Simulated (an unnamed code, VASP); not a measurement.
# AlCo3: VASP beside the unnamed code

INCAR

```
SYSTEM = AlCo3
ALGO = Normal ; EDIFF = 1E-7
ENCUT = 520 ; GGA = PS
ISIF = 2 ; ISMEAR = 0
ISPIN = 2 ; LASPH = .True.
LCHARG = .True. ; LELF = .True.
LMAXMIX = 4 ; LORBIT = 11
LREAL = .False. ; LVHAR = .True.
LWAVE = .False. ; MAGMOM = 0 1.39 1.45 1.55
NBANDS = 27 ; NELM = 150
PREC = Accurate ; SIGMA = 0.1
```

File KPOINTS:

```
k-points
0
Gamma
  8 8 8
  0 0 0
```

File POSCAR:

```
AlCo3
1.0
    3.5306648621      0.0354608029     -0.0128368645
    0.0354608029      3.6012750498      0.0127344655
   -0.0128368645      0.0127344655      3.6204086631
Al Co
1 3
Direct
   -0.0262908855     -0.0314992968     -0.0037122741
    0.5496456595      0.4859655544      0.0276331464
    0.5156815340      0.0161405166      0.5063097176
    0.0071225384      0.4888999803      0.5075289657
```

Input for the unnamed code:

```yaml
crystal:
  lattice:
    - [3.5306648621, 0.0354608029, -0.0128368645]
    - [0.0354608029, 3.6012750498, 0.0127344655]
    - [-0.0128368645, 0.0127344655, 3.6204086631]
  atoms:
    - { symbol: Al, position: [-0.0262908855, -0.0314992968, -0.0037122741] }
    - { symbol: Co, position: [0.5496456595, 0.4859655544, 0.0276331464], spin: 1.39 }
    - { symbol: Co, position: [0.515681534, 0.0161405166, 0.5063097176], spin: 1.45 }
    - { symbol: Co, position: [0.0071225384, 0.4888999803, 0.5075289657], spin: 1.55 }
basis:
  ecutwfc: 600
kpoints:
  mp_grid: { grid: [8, 8, 8] }
hamiltonian:
  xc: pbesol
scf:
  occupations: { method: gaussian, width: 0.1 }
output:
  forces: true
  stress: true
  eigenvalues: true
  populations: true
magnetization:
  spin_polarized: true
```

Change from the starting cell: ecut displaced: 600 eV.

Alike in both runs: task single point; functional PBEsol; k mesh 8 × 8 × 8; occupations gaussian, width 0.1 eV; collinear spin.

|  | VASP | unnamed code |
| --- | --- | --- |
| version | VASP 6.6.1 | unnamed code |
| potentials or method | VASP PAW PBE potentials, release 64 (Al, Co), cutoff 520 eV | scalar-relativistic, plane waves, PAW |
| valence electrons in the cell | 30 | 54 |

|  | VASP | unnamed code | unnamed code less VASP |
| --- | --- | --- | --- |
| gap on the k mesh at the Fermi level (eV) | none | none | - |
| pressure (GPa) | -5.3 | -5.1 | +0.20 |
| traceless stress, the component that is largest in VASP (GPa) | 1.27 | 1.25 | -0.013 |
| rms of the force components (eV/Å) | 0.754 | 0.757 | +0.0029 |
| net moment per atom (μB) | 0.96 | 0.96 | +0.006 |
| size of the moment on the site where the two differ most (μB) | 1.39 | 1.41 | +0.025 |

VASP's potentials were made for PBE, not for PBEsol. Site moments also hang on the region over which each program counts them. Atom by atom the forces differ by 0.008 eV/Å (rms over components). A gap of «none» marks a metal or a gap that the smearing closes. VASP's potentials hold 30 valence electrons a cell and the unnamed code's 54, so a difference there can come from the potentials and not from the codes.

Run times:

|  | VASP | unnamed code |
| --- | --- | --- |
| wall time | not given | 121 s |
| run on | 1 core | 1 thread |
| processor | virtual AMD Turin | Intel Xeon 6975P-C (Granite Rapids) |
| launch command | `mpirun -np 1 vasp_std > vasp.out` | `dft run input.yaml --threads 1 --pin off --max-ram 2560MiB --backend cpu --events-out ev --progress --plain --runs-dir out` |

Each run was timed once on a host shared with other jobs, which can slow it. A time includes anything else that the run computed. The unnamed code was a development build. These times show the scale of the cost.
